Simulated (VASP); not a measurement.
Input of a VASP 6.6.1 run:

INCAR

```
SYSTEM = Mo
PREC = Accurate ; ENCUT = 520
EDIFF = 1E-6 ; ISMEAR = 0
SIGMA = 0.1 ; LREAL = .FALSE.
LASPH = .TRUE. ; NELM = 100
ALGO = Normal ; ISIF = 2
LWAVE = .FALSE. ; LCHARG = .FALSE.
GGA = PE ; NBANDS = 13
```

The input KPOINTS:

```
Automatic mesh
0
G
  8 8 8
  0 0 0
```

POSCAR

```
Mo
1.0
   -1.5118434371      1.5118434371      1.5118434371
    1.5118434371     -1.5118434371      1.5118434371
    1.5118434371      1.5118434371     -1.5118434371
Mo
1
Direct
    0.0000000000      0.0000000000      0.0000000000
```

Potentials or basis: VASP PAW PBE potentials, release 64 (Mo_sv).

Run with:

```bash
$ cat potpaw_PBE.64/Mo_sv/POTCAR > POTCAR
$ mpirun -np 1 vasp_std > vasp.out
```

Problem. Predict the pressure.

Solution. 45.8 GPa.

Problem. What does it give for the band gap on the k mesh?

Solution. Zero (bands 7 and 8 overlap by 6.36 eV).

Caveat: the k points lie up to 0.37 Å⁻¹ apart, too coarse for converged energies and pressures of a metal.

The PBE single point behind this took 2.8 s on one MPI rank of Intel Xeon 6975P-C (Granite Rapids). The host was shared with other jobs, which can slow a run.
